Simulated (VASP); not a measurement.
Set up this calculation in VASP 6.6.1, as the native input.

| Property | Result |
| --- | --- |
| Task | electric field gradients |
| Functional | PBE |
| Potentials or basis | VASP PAW PBE potentials, release 64 (Mg, Se) |
| Cutoff | 520 eV |
| k mesh | 7 × 7 × 4 |
| Occupations | fermi-dirac, width 0.01 eV |
| Spin | no spin polarisation |
| Dipole correction | no |
| Further INCAR settings | ALGO = Normal; EDIFF = 1e-08; NBANDS = 16 |

The structure of MgSe lies in POSCAR:

```
MgSe
1.0
    4.1370378691      0.0000000000      0.0000000000
   -2.0685189345      3.5827798910      0.0000000000
    0.0000000000      0.0000000000      6.8167178300
Mg Se
2 2
Direct
    0.6666666667      0.3333333333      0.4983122400
    0.3333333333      0.6666666667      0.9983122400
    0.6666666667      0.3333333333      0.8766877600
    0.3333333333      0.6666666667      0.3766877600
```

This cell differs from its parent crystal: equal xx and yy strain of -2 %.

The input as run:

INCAR

```
  PREC = Accurate
  ENCUT = 520
  EDIFF = 1E-8
  ISMEAR = -1
  SIGMA = 0.01
  LREAL = F
  LASPH = T
  NELM = 120
  ALGO = Normal
  ISIF = 2
  LWAVE = F
  LCHARG = F
  GGA = PE
  LEFG = T
  NBANDS = 16
  GGA_COMPAT = F
```

KPOINTS

```
regular mesh
0
Gamma
  7 7 4
```

Potentials or basis: VASP PAW PBE potentials, release 64 (Mg, Se).

Command:

```sh
$ cat potpaw_PBE.64/Mg/POTCAR potpaw_PBE.64/Se/POTCAR > POTCAR
$ mpirun -np 1 vasp_std > vasp.out
```

It gave:

```yaml
Pressure: 3.3 GPa
Largest_force: 0.145 eV/Å
Band_gap_on_the_k_mesh: 2.87 eV
Largest_electric_field_gradient_by_atom: Mg +3.1; Se +9.6 V/Å²
```

Caveat: the cell differs from its parent crystal (equal xx and yy strain of -2 %); the cell stands under pressure; without QUAD_EFG the Cq values of the log hold for a quadrupole moment of 1 mb, not for the nuclei.

Wall time 72 s on 1 thread of Intel Xeon 8259CL (shared host), peak memory 0.24 GiB.
